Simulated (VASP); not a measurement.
# InGaN2 (I-42d) in VASP: single point with PBE

Aim: the single point of InGaN2 with PBE.

Program: VASP 6.6.1. These are calculated values, not measurements. Logs are shortened: lines on timing, memory, paths and dates and some standing lists are left out, and cuts for length are marked.

## 1. The cell of the first run

The structure is tetragonal, space group I-42d (No. 122). Conventional cell: a = 4.818 Å, b = 4.818 Å, c = 9.477 Å, α = 90.00°, β = 90.00°, γ = 90.00°. In (site symmetry -4) has 4 N at 2.18 Å within 2.9 Å. Within 2.6 Å of Ga (site symmetry -4) lie 4 N at 1.98 Å. Within 2.6 Å of N (site symmetry 2) lie 2 Ga at 1.98 Å and 2 In at 2.18 Å.

## 2. Single point, PBE

Contents of INCAR:

```
ALGO = Normal ; EDIFF = 1E-6
ENCUT = 520 ; GGA = PE
ISIF = 2 ; ISMEAR = 0
LASPH = True ; LCHARG = False
LREAL = False ; LWAVE = False
NBANDS = 46 ; NELM = 60
PREC = Accurate ; SIGMA = 0.1
```

Contents of KPOINTS:

```
k-points
0
Gamma
  6 6 6
```

Contents of POSCAR:

```
InGaN2
1.0
   -2.4089911000      2.4089911000      4.7385441000
    2.4089911000     -2.4089911000      4.7385441000
    2.4089911000      2.4089911000     -4.7385441000
In Ga N
2 2 4
Direct
    0.5000000000      0.5000000000      0.0000000000
    0.2500000000      0.7500000000      0.5000000000
    0.0000000000      0.0000000000      0.0000000000
    0.7500000000      0.2500000000      0.5000000000
    0.8750000000      0.3394340000      0.9644340000
    0.3750000000      0.9105660000      0.0355660000
    0.6605660000      0.6250000000      0.5355660000
    0.0894340000      0.1250000000      0.4644340000
```

Potentials or basis: VASP PAW PBE potentials, release 64 (In_d, Ga_d, N).

Command:

```console
$ cat potpaw_PBE.64/In_d/POTCAR potpaw_PBE.64/Ga_d/POTCAR potpaw_PBE.64/N/POTCAR > POTCAR
$ mpirun -np 1 vasp_std > vasp.out
```

OUTCAR:

```text
EDIFF = 1E-6
   ENCUT = 520
   GGA = PE
   ISIF = 2
   ISMEAR = 0
   LASPH = True
   LREAL = False
   NELM = 60
   PREC = Accurate

 ion  position               nearest neighbor table
   1  0.500  0.500  0.000-   7 2.18   5 2.18   6 2.18   8 2.18   4 3.38   4 3.38   2 3.38   2 3.38
                             4 3.38   2 3.38   2 3.38   4 3.38   3 3.41   3 3.41   3 3.41   3 3.41
   2  0.250  0.750  0.500-   6 2.18   7 2.18   8 2.18   5 2.18   3 3.38   1 3.38   3 3.38   1 3.38
                             3 3.38   1 3.38   3 3.38   1 3.38   4 3.41   4 3.41   4 3.41   4 3.41
   3  0.000  0.000  0.000-   5 1.98   7 1.98   8 1.98   6 1.98   2 3.38   2 3.38   2 3.38   2 3.38
                             1 3.41   1 3.41   1 3.41   1 3.41
   4  0.750  0.250  0.500-   5 1.98   6 1.98   8 1.98   7 1.98   1 3.38   1 3.38   1 3.38   1 3.38
                             2 3.41   2 3.41   2 3.41   2 3.41
   5  0.875  0.339  0.964-   3 1.98   4 1.98   2 2.18   1 2.18
   6  0.375  0.911  0.036-   4 1.98   3 1.98   1 2.18   2 2.18
   7  0.661  0.625  0.536-   3 1.98   4 1.98   2 2.18   1 2.18
   8  0.089  0.125  0.464-   3 1.98   4 1.98   1 2.18   2 2.18

  LATTYP: Found a body centered tetragonal cell.
 ALAT       =     4.8179822000
 C/A-ratio  =     1.9670243282

  Lattice vectors:

 A1 = (  -2.4089911000,   2.4089911000,   4.7385441000)
 A2 = (   2.4089911000,  -2.4089911000,   4.7385441000)
 A3 = (   2.4089911000,   2.4089911000,  -4.7385441000)

Analysis of symmetry for initial positions (statically):
=====================================================================
 Subroutine PRICEL returns:
 Original cell was already a primitive cell.

 Routine SETGRP: Setting up the symmetry group for a
 body centered tetragonal supercell.

 Subroutine GETGRP returns: Found  8 space group operations
 (whereof  4 operations were pure point group operations)
 out of a pool of 16 trial point group operations.

The static configuration has the point symmetry S_4 .
 The point group associated with its full space group is D_2d.

Analysis of symmetry for dynamics (positions and initial velocities):
=====================================================================
 Subroutine PRICEL returns:
 Original cell was already a primitive cell.

 Routine SETGRP: Setting up the symmetry group for a
 body centered tetragonal supercell.

 Subroutine GETGRP returns: Found  8 space group operations
 (whereof  4 operations were pure point group operations)
 out of a pool of 16 trial point group operations.

The dynamic configuration has the point symmetry S_4 .
 The point group associated with its full space group is D_2d.

 Subroutine INISYM returns: Found  8 space group operations
 (whereof  4 operations are pure point group operations),
 and found     1 'primitive' translations

----------------------------------------------------------------------------------------

                                     Primitive cell

  volume of cell :     109.9956

  direct lattice vectors                    reciprocal lattice vectors
    -2.408991100  2.408991100  4.738544100     0.000000000  0.207555769  0.105517642
     2.408991100 -2.408991100  4.738544100     0.207555769  0.000000000  0.105517642
     2.408991100  2.408991100 -4.738544100     0.207555769  0.207555769  0.000000000

  length of vectors
     5.836118267  5.836118267  5.836118267     0.232837647  0.232837647  0.293528183

  position of ions in fractional coordinates (direct lattice)
     0.500000000  0.500000000  0.000000000
     0.250000000  0.750000000  0.500000000
     0.000000000  0.000000000  0.000000000
     0.750000000  0.250000000  0.500000000
     0.875000000  0.339434000  0.964434000
     0.375000000  0.910566000  0.035566000
     0.660566000  0.625000000  0.535566000
     0.089434000  0.125000000  0.464434000

  ion indices of the primitive-cell ions
   primitive index   ion index
                 1           1
                 2           2
                 3           3
                 4           4
                 5           5
                 6           6
                 7           7
                 8           8

----------------------------------------------------------------------------------------

 KPOINTS: k-points

Automatic generation of k-mesh.
 Grid dimensions read from file:
 generate k-points for:    6    6    6

 Generating k-lattice:

  Cartesian coordinates                     Fractional coordinates (reciprocal lattice)
     0.000000000  0.034592628  0.017586274     0.166666667 -0.000000000  0.000000000
     0.034592628  0.000000000  0.017586274    -0.000000000  0.166666667  0.000000000
     0.034592628  0.034592628  0.000000000     0.000000000  0.000000000  0.166666667

  Length of vectors
     0.038806275  0.038806275  0.048921364

  Shift w.r.t. Gamma in fractional coordinates (k-lattice)
     0.000000000  0.000000000  0.000000000

 Subroutine IBZKPT returns following result:
 ===========================================

 Found     30 irreducible k-points:

 Following reciprocal coordinates:
            Coordinates               Weight
  0.000000  0.000000  0.000000      1.000000
  0.166667  0.000000  0.000000      8.000000
  0.333333 -0.000000  0.000000      8.000000
  0.500000  0.000000 -0.000000      4.000000
  0.166667  0.166667  0.000000      8.000000
  0.333333  0.166667  0.000000     16.000000
[... 16 lines left out ...]
 -0.333333 -0.333333  0.166667      8.000000
 -0.166667 -0.333333  0.166667      8.000000
 [... further k-points ...]
   k-points           NKPTS =     30   k-points in BZ     NKDIM =     30   number of bands    NBANDS=     46
   number of dos      NEDOS =    301   number of ions     NIONS =      8
   total plane-waves  NPLWV = 110592
   dimension x,y,z NGX =    48 NGY =   48 NGZ =   48
   dimension x,y,z NGXF=    96 NGYF=   96 NGZF=   96
   ions per type =               2   2   4
   NGX,Y,Z   is equivalent  to a cutoff of  13.67, 13.67, 13.67 a.u.
   NGXF,Y,Z  is equivalent  to a cutoff of  27.35, 27.35, 27.35 a.u.
 SYSTEM =  unknown system
   PREC   = accura    normal or accurate (medium, high low for compatibility)
   ISTART =      0    job   : 0-new  1-cont  2-samecut
   ICHARG =      2    charge: 1-file 2-atom 10-const
   ISPIN  =      1    spin polarized calculation?
   LNONCOLLINEAR =      F non collinear calculations
   LSORBIT =      F    spin-orbit coupling
   LASPH  =      T    aspherical Exc in radial PAW
   ENCUT  =  520.0 eV  38.22 Ry    6.18 a.u.  10.85 10.85 10.85*2*pi/ulx,y,z
   NELM   =     60;   NELMIN=  2; NELMDL= -5     # of ELM steps
   EDIFF  = 0.1E-05   stopping-criterion for ELM
   LREAL  =      F    real-space projection
   EDIFFG = 0.1E-04   stopping-criterion for IOM
   NSW    =      0    number of steps for IOM
   IBRION =     -1    ionic relax: 0-MD 1-quasi-New 2-CG
   NFREE  =      0    steps in history (QN), initial steepest desc. (CG)
   ISIF   =      2    stress and relaxation
   ISYM   =      2    0-nonsym 1-usesym 2-fastsym
   POTIM  = 0.5000    time-step for ionic-motion
   TEBEG  =    0.0;   TEEND  =   0.0 temperature during run
   PSTRESS=    0.0 pullay stress
   NELECT =      72.0000    total number of electrons
   NUPDOWN=      -1.0000    fix difference up-down
   EMIN   =  10.00;   EMAX   =-10.00  energy-range for DOS
   EFERMI =   0.00;   METHOD = LEGACY
   ISMEAR =     0;   SIGMA  =   0.10  broadening in eV -4-tet -1-fermi 0-gaus
   EFERMI_NEDOS =   21; number of points for ismear=-14 and -15
   IALGO  =     38    algorithm
   IMIX   =      4    mixing-type and parameters
     AMIX     =   0.40;   BMIX     =  1.00
     AMIX_MAG =   1.60;   BMIX_MAG =  1.00
  volume/ion in A,a.u.               =      13.75        92.79
  Fermi-wavevector in a.u.,A,eV,Ry     =   1.421436  2.686124 27.490293  2.020480
  Thomas-Fermi vector in A             =   2.542246
   LORBIT       =      0    0 simple, 1 ext, 2 COOP (PROOUT), +10 PAW based schemes
   GGA     = PE    functional components
   LHFCALC =     F    Hartree Fock is set to
   AEXX    =    0.0000 exact exchange contribution
   IVDW    =     0    specifies the selected vdW correction
   LEPSILON=     F    determine dielectric tensor
   LRPA    =     F    only Hartree local field effects (RPA)
 non-spin polarized calculation
 Gauss-broadening in eV      SIGMA  =   0.10
  energy-cutoff  :      520.00
  volume of cell :      110.00
 maximum number of plane-waves:      2980
 NGX is ok and might be reduce to    48
   NGX = 21   NGY = 21   NGZ = 21

 number of electron      72.0000006 magnetization

 Free energy of the ion-electron system (eV)
  ---------------------------------------------------
  ext. energy  EPLUGINS =         0.00000000
  ---------------------------------------------------
  free energy    TOTEN  =       -45.49823079 eV

  energy without entropy =      -45.49817923  energy(sigma->0) =      -45.49820501

 E-fermi :   5.9086     XC(G=0): -11.0355

 val. band max:        5.7448573389   @ k =   0.0000   0.0000   0.0000
 cond. band min:       6.0627350533   @ k =   0.0000   0.0000   0.0000
 fundamental gap:      0.3178777144
 Fermi energy:         5.9086439294

 k-point     1 :       0.0000    0.0000    0.0000
  band No.  band energies     occupation
      1      -9.2717      2.00000
      2      -8.9788      2.00000
      3      -8.9321      2.00000
      4      -8.9321      2.00000
      5      -7.6745      2.00000
      6      -7.6745      2.00000
[... 38 lines left out ...]
     45      14.6170      0.00000
     46      14.6170      0.00000

 k-point     2 :       0.1667    0.0000    0.0000
  band No.  band energies     occupation
      1      -9.2238      2.00000
      2      -8.9753      2.00000
      3      -8.9356      2.00000
      4      -8.9192      2.00000
      5      -7.6525      2.00000
      6      -7.6426      2.00000
[... 38 lines left out ...]
     45      14.6448      0.00000
     46      14.8809      0.00000

 k-point     3 :       0.3333   -0.0000    0.0000
  band No.  band energies     occupation
      1      -9.1467      2.00000
      2      -8.9814      2.00000
      3      -8.9278      2.00000
      4      -8.8823      2.00000
      5      -7.6083      2.00000
      6      -7.5951      2.00000
[... 1018 lines left out ...]
     45      14.8543      0.00000
     46      15.1284      0.00000

 k-point    24 :      -0.1667   -0.3333    0.1667
  band No.  band energies     occupation
      1      -9.1522      2.00000
      2      -8.9819      2.00000
      3      -8.9366      2.00000
      4      -8.9222      2.00000
      5      -7.6295      2.00000
      6      -7.6261      2.00000
[... 38 lines left out ...]
     45      15.1617      0.00000
     46      15.1843      0.00000

 [... further k-points ...]
[... 5 lines left out ...]
  --------------------------------------------------------------------------------------
  -------------------------------------------------------------------------------------
  Total        0.1366194      0.1366194      0.1287882      0.0000000     -0.0000000      0.0000000
  in kB        1.9899754      1.9899754      1.8759068      0.0000000     -0.0000000      0.0000000
  external PRESSURE =       1.9519525 kB  Pullay stress =       0.0000000 kB

 VOLUME and BASIS-vectors are now :
 -----------------------------------------------------------------------------
  energy-cutoff  :      520.00
  volume of cell :      110.00
      direct lattice vectors                 reciprocal lattice vectors
    -2.408991100  2.408991100  4.738544100     0.000000000  0.207555769  0.105517642
     2.408991100 -2.408991100  4.738544100     0.207555769  0.000000000  0.105517642
     2.408991100  2.408991100 -4.738544100     0.207555769  0.207555769  0.000000000

 POSITION                                       TOTAL-FORCE (eV/Angst)
 -----------------------------------------------------------------------------------
      0.00000      0.00000      4.73854         0.000000     -0.000000     -0.000000
      2.40899     -0.00000      2.36927        -0.000000     -0.000000     -0.000000
      0.00000      0.00000      0.00000        -0.000000     -0.000000      0.000000
     -0.00000      2.40899      2.36927        -0.000000     -0.000000      0.000000
      1.03314      3.61349      1.18464        -0.007626     -0.000000      0.000000
      1.37585     -1.20450      5.92318         0.007626     -0.000000     -0.000000
      1.20450      1.37585      3.55391         0.000000      0.007626     -0.000000
      1.20450      1.03314     -1.18464         0.000000     -0.007626      0.000000
 -----------------------------------------------------------------------------------
    total drift:                                0.000000      0.000000     -0.000002

  FREE ENERGIE OF THE ION-ELECTRON SYSTEM (eV)
  ---------------------------------------------------
  free  energy   TOTEN  =       -45.4982307928 eV

  energy  without entropy=      -45.4981792326  energy(sigma->0) =      -45.49820501
```

It took 2.5 min on 1 thread of Intel Xeon 6975P-C (Granite Rapids), shared host; peak memory 0.38 GiB.

What came out:

```
Free energy            : -45.4982 eV
Pressure               : 0.2 GPa
Largest force          : 0.008 eV/Å
Band gap on the k mesh : 0.32 eV, direct
```

Forces in eV/Å, atoms in the order of the input:
```
In   0.000  0.000  0.000
In   0.000  0.000  0.000
Ga   0.000  0.000  0.000
Ga   0.000  0.000  0.000
N   -0.008  0.000  0.000
N    0.008  0.000  0.000
N    0.000  0.008  0.000
N    0.000 -0.008  0.000
```

Levels at points of the mesh, in eV from the valence-band top:
```tsv
k point	band 32	band 33	band 34	band 35	band 36	band 37	band 38	band 39	band 40	band 41
(0.00, 0.00, 0.00)	-2.20	-2.20	-0.04	-0.04	0.00	0.32	3.00	5.64	5.71	5.71
(0.50, 0.00, 0.00)	-2.10	-1.55	-1.52	-0.93	-0.81	3.81	3.96	5.69	5.83	6.42
(0.50, 0.50, 0.00)	-1.11	-0.81	-0.81	-0.71	-0.71	3.47	3.47	5.05	5.05	6.57
(0.50, 0.50, 0.50)	-2.20	-1.40	-1.40	-1.13	-1.13	3.29	3.29	3.35	3.35	6.41
```

Caveat: spin-orbit coupling is left out, which moves the levels of the heavy elements.
